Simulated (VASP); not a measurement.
A run of VASP 6.6.1 is set up as follows.

The input POSCAR:

```
CaF2
1.0
    0.0000000000      2.7195929739      2.7195929739
    2.7195929739      0.0000000000      2.7195929739
    2.7195929739      2.7195929739      0.0000000000
Ca F
1 2
Direct
    0.0000000000      0.0000000000      0.0000000000
    0.2500000000      0.2500000000      0.2500000000
    0.7500000000      0.7500000000      0.7500000000
```

Contents of INCAR.step1:

```
ALGO     = Normal         # electronic algorithm
EDIFF    = 1E-8           # SCF threshold, eV
ENCUT    = 500            # plane-wave cutoff, eV
ISMEAR   = 0              # smearing method
LASPH    = True           # aspherical terms in the spheres
LCHARG   = False          # write CHGCAR
LREAL    = False          # projectors in reciprocal space
LWAVE    = True           # write WAVECAR
NELM     = 60             # most SCF steps
PREC     = Accurate       # precision mode
SIGMA    = 0.01           # smearing width, eV
```

INCAR.step2

```
ALGO     = Exact          # electronic algorithm
EDIFF    = 1E-8           # SCF threshold, eV
ENCUT    = 500            # plane-wave cutoff, eV
ISMEAR   = 0              # smearing method
ISTART   = 1            
LASPH    = True           # aspherical terms in the spheres
LCHARG   = False          # write CHGCAR
LOPTICS  = True           # frequency-dependent dielectric function
LREAL    = False          # projectors in reciprocal space
LWAVE    = True           # write WAVECAR
NBANDS   = 42             # bands
NELM     = 1              # most SCF steps
PREC     = Accurate       # precision mode
SIGMA    = 0.01           # smearing width, eV
```

Contents of INCAR.step3:

```
ALGO     = EVGW0          # electronic algorithm
EDIFF    = 1E-8           # SCF threshold, eV
ENCUT    = 500            # plane-wave cutoff, eV
ENCUTGW  = 60.0           # cutoff of the response function
ISMEAR   = 0              # smearing method
ISTART   = 1            
LASPH    = True           # aspherical terms in the spheres
LCHARG   = False          # write CHGCAR
LREAL    = False          # projectors in reciprocal space
LWAVE    = False          # write WAVECAR
NBANDS   = 42             # bands
NBANDSGW = 20           
NELMGW   = 1            
NOMEGA   = 48             # frequency points
PREC     = Accurate       # precision mode
PRECFOCK = Fast         
SIGMA    = 0.01           # smearing width, eV
```

KPOINTS

```
k-points
0
Gamma
  4 4 4
```

Potentials or basis: VASP PAW LDA potentials, release 64 (Ca_sv_GW, F_GW).

Run with:

```console
$ cat potpaw_LDA.64/Ca_sv_GW/POTCAR potpaw_LDA.64/F_GW/POTCAR > POTCAR
$ cp INCAR.step1 INCAR
$ mpirun -np 1 vasp_std > vasp.out
$ cp INCAR.step2 INCAR
$ mpirun -np 1 vasp_std > vasp.out
$ cp INCAR.step3 INCAR
$ mpirun -np 1 vasp_std > vasp.out
```

**Question.** Predict the quasiparticle gap.

**Answer.** 10.73 eV.

**Question.** Predict the least direct quasiparticle gap.

**Answer.** 11.03 eV.

**Question.** What does it give for the band gap on the k mesh, mean-field level?

**Answer.** 7.00 eV, indirect (least direct gap 7.25 eV).

Caveat: the k points lie up to 0.50 Å⁻¹ apart; bands, screening cutoff and mesh are small and nothing is extrapolated, so the quasiparticle values aren't converged. A k mesh can miss the band edges.

The VASP run behind this (3 atoms in its input) needed 87 s of wall time on one MPI rank of Intel Xeon Platinum 8259CL (Skylake/Cascade Lake). The host was shared with other jobs.
